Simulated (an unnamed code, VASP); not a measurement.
**Mg in VASP and in the unnamed code**

INCAR

```
SYSTEM = Mg
ALGO = Normal ; EDIFF = 1E-7
EDIFFG = -0.01 ; ENCUT = 600
GGA = RP ; GGA_COMPAT = .FALSE.
IBRION = 2 ; ISIF = 3
ISMEAR = -1 ; LASPH = .TRUE.
LCHARG = .FALSE. ; LREAL = .FALSE.
LWAVE = .FALSE. ; NELM = 120
NELMIN = 4 ; NSW = 80
PREC = Accurate ; SIGMA = 0.1
```

Contents of KPOINTS:

```
k-points
0
G
  12 12 12
  0 0 0
```

POSCAR

```
Mg
1.0
   -1.7976546712      1.7976546712      1.7976546712
    1.7976546712     -1.7976546712      1.7976546712
    1.7976546712      1.7976546712     -1.7976546712
Mg
1
Direct
    0.0000000000      0.0000000000      0.0000000000
```

Input for the unnamed code:

```yaml
crystal:
  lattice:
    - [-1.7976546712, 1.7976546712, 1.7976546712]
    - [1.7976546712, -1.7976546712, 1.7976546712]
    - [1.7976546712, 1.7976546712, -1.7976546712]
  atoms:
    - { symbol: Mg, position: [0.0, 0.0, 0.0] }
hamiltonian:
  xc: rpbe
  pseudopotentials:
    kind: paw
    paw:
      Mg: "pseudopotentials/Mg.paw"
basis:
  ecutwfc: 420
  fft_grid_basis: typed
kpoints:
  mp_grid: { grid: [12, 12, 12], shift: [0, 0, 0] }
magnetization:
  spin_polarized: false
scf:
  occupations: { method: fermi_dirac, width: 0.1 }
relax:
  max_steps: 60
  f_tol: 0.01
  cell: {}
```

Alike in both runs: task relaxation of cell and atoms; functional RPBE; k mesh 12 × 12 × 12; occupations fermi-dirac, width 0.1 eV; no spin polarisation.

|  | VASP | unnamed code |
| --- | --- | --- |
| version | VASP 6.6.1 | unnamed code |
| potentials or method | VASP PAW PBE potentials, release 64 (Mg) | plane waves (420 eV) with PAW, scalar-relativistic |
| plane-wave cutoff (eV) | 600 | 420 |
| valence electrons in the cell | 2 | 10 |

The unnamed code gave:

- relaxed volume (Å³/atom): 23.69
- relaxed length of the cell vector where the two differ most in proportion (Å): 3.134

Problem. What did VASP give for the same quantities?

Solution. Relaxed volume (Å³/atom): 23.56; relaxed length of the cell vector where the two differ most in proportion (Å): 3.128.

VASP's potentials were made for PBE, not for RPBE. VASP's potentials hold 2 valence electrons a cell and the unnamed code's 10, so a difference there can come from the potentials and not from the codes.

Cost of the runs:

|  | VASP | unnamed code |
| --- | --- | --- |
| wall time | not given | 2 s |
| run on | 1 core | 2 threads |
| processor | AMD EPYC 7R43 (Zen 3) | Arm Neoverse V1 |
| launch command | `mpirun -np 1 vasp_std > vasp.out` | not recorded |

Each time is that of a single run on a host shared with other jobs, which can slow it. The unnamed code's time covers its whole relaxation, of 4 steps. The unnamed code was a development build. These times show the scale of the cost.
